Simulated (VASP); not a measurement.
Write the native input for VASP 6.6.1 that does the following.

| Quantity | Value |
| --- | --- |
| Task | single point |
| Functional | PBE |
| Potentials or basis | VASP PAW PBE potentials, release 64 (Mn_pv) |
| Cutoff | 520 eV |
| k mesh | 16 × 16 × 5 |
| Occupations | fermi-dirac, width 0.1 eV |
| Spin | no spin polarisation |
| Dipole correction | no |
| Further INCAR settings | ALGO = Normal; EDIFF = 1e-07; NBANDS = 34 |

The structure of Mn lies in POSCAR:

```
Mn
1.0
    2.5176123536      0.0000000000      0.0000000000
   -1.2588061768      2.1803162551      0.0000000000
    0.0000000000      0.0000000000      8.1237319712
Mn
4
Direct
    1.0000000000      1.0000000000      0.0000000000
    1.0000000000      1.0000000000      0.5000000000
    0.3333333333      0.6666666667      0.2500000000
    0.6666666667      0.3333333333      0.7500000000
```

This isn't the form of Mn at room conditions, which is a 58-atom cubic cell.

These files were run (other wordings do the same):

INCAR

```
SYSTEM = Mn
ALGO     = Normal         ! electronic algorithm
EDIFF    = 1E-7           ! SCF threshold, eV
ENCUT    = 520            ! plane-wave cutoff, eV
GGA      = PE             ! functional
ISIF     = 2              ! what is computed and relaxed
ISMEAR   = -1             ! smearing method
LASPH    = .True.         ! aspherical terms in the spheres
LCHARG   = .False.        ! write CHGCAR
LREAL    = .False.        ! projectors in reciprocal space
LWAVE    = .False.        ! write WAVECAR
NBANDS   = 34             ! bands
NELM     = 100            ! most SCF steps
PREC     = Accurate       ! precision mode
SIGMA    = 0.1            ! smearing width, eV
```

KPOINTS

```
k-points
0
Gamma
  16 16 5
  0 0 0
```

Potentials or basis: VASP PAW PBE potentials, release 64 (Mn_pv).

Command:

```bash
$ cat potpaw_PBE.64/Mn_pv/POTCAR > POTCAR
$ mpirun -np 1 vasp_std > vasp.out
```

Results of the run:

* Pressure: -10.1 GPa
* Band gap on the k mesh: zero (bands 26 and 27 overlap by 2.07 eV)

Caveat: the cell stands under tension; the run has no spin polarisation.

It took 79 s on 1 thread of AMD EPYC 9R45 96-Core Processor (Zen 5), on a shared host, peak memory 0.19 GiB.
